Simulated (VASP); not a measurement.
## In2Te2O: single point with PBE

The system is In2Te2O.

```xyz
10
Lattice="4.6266 0.0000 0.0000 -2.3133 4.0068 0.0000 0.0000 0.0000 13.2401" Properties=species:S:1:pos:R:3 pbc="T T T"
In    0.0000    2.6712    1.6208
In    2.3133    1.3356    8.2409
In    2.3133    1.3356   11.6193
In    0.0000    2.6712    4.9992
Te    0.0000    0.0000    0.0000
Te    0.0000    0.0000    6.6201
Te    0.0000    0.0000    3.3100
Te    0.0000    0.0000    9.9301
O     0.0000    2.6712    9.9301
O     2.3133    1.3356    3.3100
```

The cell was generated, and may not be a known phase.

```json
{
  "Program": "VASP 6.6.1",
  "Task": "single point",
  "Functional": "PBE",
  "Potentials or basis": "VASP PAW PBE potentials, release 64 (In_d, Te, O)",
  "Cutoff": "600 eV",
  "k mesh": "3 × 3 × 1",
  "Occupations": "gaussian, width 0.15 eV",
  "Spin": "no spin polarisation"
}
```

```yaml
Pressure: 0.0 GPa
Largest_force: 0.010 eV/Å
Band_gap_on_the_k_mesh: zero (bands 44 and 45 overlap by 0.93 eV)
```

Forces in eV/Å, atoms in the order of the input:
```
In   0.000  0.000  0.010
In   0.000  0.000  0.010
In   0.000  0.000 -0.010
In   0.000  0.000 -0.010
Te   0.000  0.000  0.000
Te   0.000  0.000  0.000
Te   0.000  0.000  0.000
Te   0.000  0.000  0.000
O    0.000  0.000  0.000
O    0.000  0.000  0.000
```

Stress tensor (GPa, compression positive):
```
-0.12  0.00  0.00
 0.00 -0.12  0.00
 0.00  0.00  0.13
```

Levels at points of the mesh, in eV from the Fermi level:
```csv
k point,band 42,band 43,band 44,band 45,band 46,band 47,band 48,band 49
"(0.00, 0.00, 0.00)",-1.28,-1.24,-0.80,-0.56,-0.56,0.10,1.11,1.16
```

Run time: 2.4 min on 1 thread of Intel(R) Xeon(R) Processor (Emerald Rapids), with other jobs on the host, peak memory 0.44 GiB.

Caveat: the k points lie up to 0.52 Å⁻¹ apart, too coarse for converged energies and pressures of a metal; spin-orbit coupling is left out, which moves the levels of the heavy elements.
